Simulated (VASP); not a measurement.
# Si (P6_3/mmc) in VASP: single point with PBEsol

Aim: the single point of Si with PBEsol.

All numbers are computed with VASP 6.6.1; they aren't measurements. Logs are shortened: lines on timing, memory, paths and dates and some standing lists are left out, and cuts for length are marked.

## (1) The cell of the first run

The structure is hexagonal, space group P6_3/mmc (No. 194). Conventional cell: a = 3.838 Å, b = 3.838 Å, c = 31.412 Å, α = 90.00°, β = 90.00°, γ = 120.00°. Within 3.1 Å of Si (site symmetry 3m) lie 4 Si at 2.35 Å. Within 3.1 Å of Si (site symmetry 3m) lie 4 Si at 2.35 Å. Si (site symmetry 3m) has 4 Si at 2.35 Å within 3.1 Å. Si (site symmetry 3m) has 4 Si at 2.35 Å within 3.1 Å. Si (site symmetry 3m) has 4 Si at 2.35 to 2.37 Å within 3.1 Å.

This isn't the form of Si at room conditions, which is diamond.

## (2) Single point, PBEsol

Input file INCAR:

```
PREC = Accurate
ENCUT = 520
EDIFF = 1E-6
ISMEAR = 0
SIGMA = 0.01
LREAL = Auto
LASPH = True
NELM = 100
ALGO = Normal
ISIF = 2
LWAVE = False
LCHARG = True
GGA = PS
LELF = True
LVHAR = True
NBANDS = 56
```

Input file KPOINTS:

```
Automatic mesh
0
Gamma
  12 12 2
```

Input file POSCAR:

```
Si
1.0
    3.8383440244      0.0000000000      0.0000000000
   -1.9191720122      3.3241034336      0.0000000000
    0.0000000000      0.0000000000     31.4117202559
Si
20
Direct
    0.0000000000      0.0000000000      0.0002942538
    0.0000000000      0.0000000000      0.0751213409
    0.3333333333      0.6666666667      0.1001053195
    0.3333333333      0.6666666667      0.1749952825
    0.6666666667      0.3333333333      0.2000047175
    0.6666666667      0.3333333333      0.2748946805
    0.0000000000      0.0000000000      0.2998786591
    0.0000000000      0.0000000000      0.3747057462
    0.3333333333      0.6666666667      0.3997710338
    0.3333333333      0.6666666667      0.4752289662
    0.0000000000      0.0000000000      0.5002942538
    0.0000000000      0.0000000000      0.5751213409
    0.6666666667      0.3333333333      0.6001053195
    0.6666666667      0.3333333333      0.6749952825
    0.3333333333      0.6666666667      0.7000047175
    0.3333333333      0.6666666667      0.7748946805
    0.0000000000      0.0000000000      0.7998786591
    0.0000000000      0.0000000000      0.8747057462
    0.6666666667      0.3333333333      0.8997710338
    0.6666666667      0.3333333333      0.9752289662
```

Potentials or basis: VASP PAW PBE potentials, release 64 (Si).

Run with:

```sh
$ cat potpaw_PBE.64/Si/POTCAR > POTCAR
$ mpirun -np 1 vasp_std > vasp.out
```

OUTCAR:

```text
PREC = Accurate
   ENCUT = 520
   EDIFF = 1E-6
   ISMEAR = 0
   LREAL = Auto
   LASPH = True
   NELM = 100
   ISIF = 2
   GGA = PS

 ion  position               nearest neighbor table
   1  0.000  0.000  0.000-   2 2.35  20 2.35  20 2.35  20 2.35
   2  0.000  0.000  0.075-   1 2.35   3 2.35   3 2.35   3 2.35
   3  0.333  0.667  0.100-   2 2.35   2 2.35   2 2.35   4 2.35
   4  0.333  0.667  0.175-   5 2.35   5 2.35   5 2.35   3 2.35
   5  0.667  0.333  0.200-   4 2.35   4 2.35   4 2.35   6 2.35
   6  0.667  0.333  0.275-   7 2.35   7 2.35   7 2.35   5 2.35
[... 12 lines left out ...]
  19  0.667  0.333  0.900-  18 2.35  18 2.35  18 2.35  20 2.37
  20  0.667  0.333  0.975-   1 2.35   1 2.35   1 2.35  19 2.37

  LATTYP: Found a hexagonal cell.
 ALAT       =     3.8383440244
 C/A-ratio  =     8.1836646367

  Lattice vectors:

 A1 = (   3.8383440244,   0.0000000000,   0.0000000000)
 A2 = (  -1.9191720122,   3.3241034336,   0.0000000000)
 A3 = (   0.0000000000,   0.0000000000,  31.4117202559)

Analysis of symmetry for initial positions (statically):
=====================================================================
 Subroutine PRICEL returns:
 Original cell was already a primitive cell.

 Routine SETGRP: Setting up the symmetry group for a
 hexagonal supercell.

 Subroutine GETGRP returns: Found 24 space group operations
 (whereof  6 operations were pure point group operations)
 out of a pool of 24 trial point group operations.

The static configuration has the point symmetry C_3v.
 The point group associated with its full space group is D_6h.

Analysis of symmetry for dynamics (positions and initial velocities):
=====================================================================
 Subroutine PRICEL returns:
 Original cell was already a primitive cell.

 Routine SETGRP: Setting up the symmetry group for a
 hexagonal supercell.

 Subroutine GETGRP returns: Found 24 space group operations
 (whereof  6 operations were pure point group operations)
 out of a pool of 24 trial point group operations.

The dynamic configuration has the point symmetry C_3v.
 The point group associated with its full space group is D_6h.

 Subroutine INISYM returns: Found 24 space group operations
 (whereof  6 operations are pure point group operations),
 and found     1 'primitive' translations

----------------------------------------------------------------------------------------
[... 134 lines left out ...]
   NFREE  =      0    steps in history (QN), initial steepest desc. (CG)
   ISIF   =      2    stress and relaxation
   ISYM   =      2    0-nonsym 1-usesym 2-fastsym
   POTIM  = 0.5000    time-step for ionic-motion
   TEBEG  =    0.0;   TEEND  =   0.0 temperature during run
   PSTRESS=    0.0 pullay stress
   NELECT =      80.0000    total number of electrons
   NUPDOWN=      -1.0000    fix difference up-down
   EMIN   =  10.00;   EMAX   =-10.00  energy-range for DOS
   EFERMI =   0.00;   METHOD = LEGACY
   ISMEAR =     0;   SIGMA  =   0.01  broadening in eV -4-tet -1-fermi 0-gaus
   EFERMI_NEDOS =   21; number of points for ismear=-14 and -15
   IALGO  =     38    algorithm
   IMIX   =      4    mixing-type and parameters
     AMIX     =   0.40;   BMIX     =  1.00
     AMIX_MAG =   1.60;   BMIX_MAG =  1.00
  volume/ion in A,a.u.               =      20.04       135.23
  Fermi-wavevector in a.u.,A,eV,Ry     =   0.956757  1.808008 12.454543  0.915383
  Thomas-Fermi vector in A             =   2.085713
   LORBIT       =      0    0 simple, 1 ext, 2 COOP (PROOUT), +10 PAW based schemes
   GGA     = PS    functional components
   LHFCALC =     F    Hartree Fock is set to
   AEXX    =    0.0000 exact exchange contribution
   IVDW    =     0    specifies the selected vdW correction
   LEPSILON=     F    determine dielectric tensor
   LRPA    =     F    only Hartree local field effects (RPA)
 non-spin polarized calculation
 Gauss-broadening in eV      SIGMA  =   0.01
  energy-cutoff  :      520.00
  volume of cell :      400.78
 maximum number of plane-waves:     10890
 NGX is ok and might be reduce to    30

 number of electron      80.0000000 magnetization

 Free energy of the ion-electron system (eV)
  ---------------------------------------------------
  ext. energy  EPLUGINS =         0.00000000
  ---------------------------------------------------
  free energy    TOTEN  =      -114.93106596 eV

  energy without entropy =     -114.93106596  energy(sigma->0) =     -114.93106596

 E-fermi :   5.9079     XC(G=0):  -9.5498

 val. band max:        5.8304503307   @ k =   0.0000   0.0000   0.0000
 cond. band min:       6.3011423073   @ k =   0.4167  -0.0000   0.0000
 fundamental gap:      0.4706919766
 Fermi energy:         5.9079013487

 k-point     1 :       0.0000    0.0000    0.0000
  band No.  band energies     occupation
      1      -6.2084      2.00000
      2      -6.0825      2.00000
      3      -6.0721      2.00000
      4      -5.6940      2.00000
      5      -5.6862      2.00000
      6      -5.0754      2.00000
[... 1309 lines left out ...]
     51       8.1105      0.00000
     52       8.1105      0.00000

 [... further k-points ...]

 [bands above 52 left out]

------------------------ aborting loop because EDIFF is reached ----------------------------------------

  FORCE on cell =-STRESS in cart. coord.  units (eV):
  Direction    XX          YY          ZZ          XY          YZ          ZX
  --------------------------------------------------------------------------------------
  -------------------------------------------------------------------------------------
  Total        0.3243027      0.3243027      0.2528260      0.0000000      0.0000000      0.0000000
  in kB        1.2964356      1.2964356      1.0106997      0.0000000      0.0000000      0.0000000
  external PRESSURE =       1.2011903 kB  Pullay stress =       0.0000000 kB

 VOLUME and BASIS-vectors are now :
 -----------------------------------------------------------------------------
  energy-cutoff  :      520.00
  volume of cell :      400.78
      direct lattice vectors                 reciprocal lattice vectors
     3.838344024  0.000000000  0.000000000     0.260529018  0.150416499  0.000000000
    -1.919172012  3.324103434  0.000000000     0.000000000  0.300832998  0.000000000
     0.000000000  0.000000000 31.411720256     0.000000000  0.000000000  0.031835251

 POSITION                                       TOTAL-FORCE (eV/Angst)
 -----------------------------------------------------------------------------------
      0.00000      0.00000      0.00924         0.000000      0.000000      0.002907
      0.00000      0.00000      2.35969         0.000000     -0.000000      0.000574
     -0.00000      2.21607      3.14448        -0.000000      0.000000      0.001275
     -0.00000      2.21607      5.49690        -0.000000      0.000000     -0.001237
      1.91917      1.10803      6.28249         0.000000     -0.000000      0.001237
      1.91917      1.10803      8.63491         0.000000     -0.000000     -0.001275
[... 12 lines left out ...]
      1.91917      1.10803     28.26336         0.000000     -0.000000     -0.001794
      1.91917      1.10803     30.63362         0.000000     -0.000000      0.001794
 -----------------------------------------------------------------------------------
    total drift:                                0.000000     -0.000000     -0.000000

  FREE ENERGIE OF THE ION-ELECTRON SYSTEM (eV)
  ---------------------------------------------------
  free  energy   TOTEN  =      -114.9310659604 eV

  energy  without entropy=     -114.9310659604  energy(sigma->0) =     -114.93106596
```

OSZICAR:

```text
N       E                     dE             d eps       ncg     rms          rms(c)
DAV:   1     0.187726214769E+03    0.18773E+03   -0.30251E+04  4256   0.117E+03
DAV:   2    -0.990982352787E+02   -0.28682E+03   -0.27012E+03  5256   0.171E+02
DAV:   3    -0.116755959970E+03   -0.17658E+02   -0.17308E+02  5400   0.380E+01
DAV:   4    -0.117138739422E+03   -0.38278E+00   -0.38044E+00  5352   0.690E+00
DAV:   5    -0.117150579174E+03   -0.11840E-01   -0.11828E-01  5304   0.111E+00    0.157E+01
DAV:   6    -0.115619358911E+03    0.15312E+01   -0.76271E-01  5064   0.228E+00    0.945E+00
DAV:   7    -0.114928540539E+03    0.69082E+00   -0.15654E+00  4856   0.332E+00    0.570E-01
DAV:   8    -0.114930081168E+03   -0.15406E-02   -0.10008E-01  5096   0.992E-01    0.208E-01
DAV:   9    -0.114930700106E+03   -0.61894E-03   -0.25383E-03  5704   0.174E-01    0.174E-01
DAV:  10    -0.114931059903E+03   -0.35980E-03   -0.48472E-04  5032   0.674E-02    0.650E-02
DAV:  11    -0.114931064814E+03   -0.49108E-05   -0.41269E-05  5384   0.236E-02    0.800E-03
DAV:  12    -0.114931066641E+03   -0.18274E-05   -0.45026E-06  5072   0.663E-03    0.390E-03
DAV:  13    -0.114931065960E+03    0.68104E-06   -0.37849E-07  3200   0.208E-03
   1 F= -.11493107E+03 E0= -.11493107E+03  d E =-.347702E-30
```

It took 11 min on 1 thread of Intel Xeon 6975P-C (Granite Rapids), shared host; peak memory 0.8 GiB.

What came out:

| Item | Value |
| --- | --- |
| Free energy | -114.9311 eV |
| Pressure | 0.1 GPa |
| Band gap on the k mesh | 0.47 eV (least direct gap 1.33 eV) |

Forces on the atoms (eV/Å):
```
Si   0.000  0.000  0.003
Si   0.000  0.000  0.001
Si   0.000  0.000  0.001
Si   0.000  0.000 -0.001
Si   0.000  0.000  0.001
Si   0.000  0.000 -0.001
Si   0.000  0.000 -0.001
Si   0.000  0.000 -0.003
Si   0.000  0.000 -0.002
Si   0.000  0.000  0.002
Si   0.000  0.000  0.003
Si   0.000  0.000  0.001
Si   0.000  0.000  0.001
Si   0.000  0.000 -0.001
Si   0.000  0.000  0.001
Si   0.000  0.000 -0.001
Si   0.000  0.000 -0.001
Si   0.000  0.000 -0.003
Si   0.000  0.000 -0.002
Si   0.000  0.000  0.002
```

Levels at points of the mesh, in eV from the valence-band top:
```
           k point  band 36  band 37  band 38  band 39  band 40  band 41  band 42  band 43  band 44  band 45
(0.00, 0.00, 0.00)    -0.17    -0.17    -0.07     0.00     0.00     1.33     1.37     1.52     1.67     1.79
(0.50, 0.00, 0.00)    -1.82    -1.53    -1.50    -1.50    -1.25     0.50     0.63     0.67     0.81     1.03
(0.00, 0.00, 0.50)    -0.41    -0.06    -0.06    -0.06    -0.06     1.35     1.35     1.58     1.58     1.92
(0.50, 0.00, 0.50)    -1.75    -1.62    -1.62    -1.32    -1.32     0.54     0.54     0.81     0.81     0.85
```

Caveat: the PAW data sets were made with another functional, which shifts forces and pressure a little. A k mesh can miss the band edges.
